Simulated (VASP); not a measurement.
A run of VASP 6.6.1 is set up as follows.

File INCAR:

```
SYSTEM = LiCl2
ALGO = Normal
EDIFF = 1E-6
ENCUT = 750
GGA = PS
GGA_COMPAT = .False.
ISIF = 2
ISMEAR = 1
LASPH = .True.
LCHARG = .False.
LREAL = .False.
LWAVE = .False.
NBANDS = 16
NELM = 120
PREC = Accurate
SIGMA = 0.0609
```

The input KPOINTS:

```
k-points
0
Gamma
  9 9 9
  0 0 0
```

Contents of POSCAR:

```
LiCl2
1.0
    1.1137130000     -3.4246120000      0.0000000000
    0.0000000000      1.8933980000     -3.0632300000
    5.8221030000      0.0000000000      0.0000000000
Li Cl
1 2
Direct
    0.0000000000      0.0000000000      0.0000000000
    0.5000000000      0.7500000000      0.7500000000
    0.5000000000      0.2500000000      0.2500000000
```

Potentials or basis: VASP PAW PBE potentials, release 64 (Li_sv, Cl).

Command:

```console
$ cat potpaw_PBE.64/Li_sv/POTCAR potpaw_PBE.64/Cl/POTCAR > POTCAR
$ mpirun -np 1 vasp_std > vasp.out
```

Problem. Estimate the pressure.

Solution. -1.7 GPa.

Problem. Estimate the largest force.

Solution. 0.040 eV/Å.

Problem. Predict the band gap on the k mesh.

Solution. Zero (an odd number of electrons rules out a gap without spin polarisation).

Stress tensor (GPa, compression positive):
```
-2.91 -0.61 -0.38
-0.61 -1.22 -0.12
-0.38 -0.12 -1.10
```

Caveat: the PAW data sets were made with another functional, which shifts forces and pressure a little; an odd number of electrons without spin polarisation forces a metal; a magnetic or distorted state may lie lower.

The PBEsol single point behind this (3 atoms in its input) took 1.7 min of wall time on one MPI rank of Intel Xeon 8481C. The host was shared, so the time is rough.
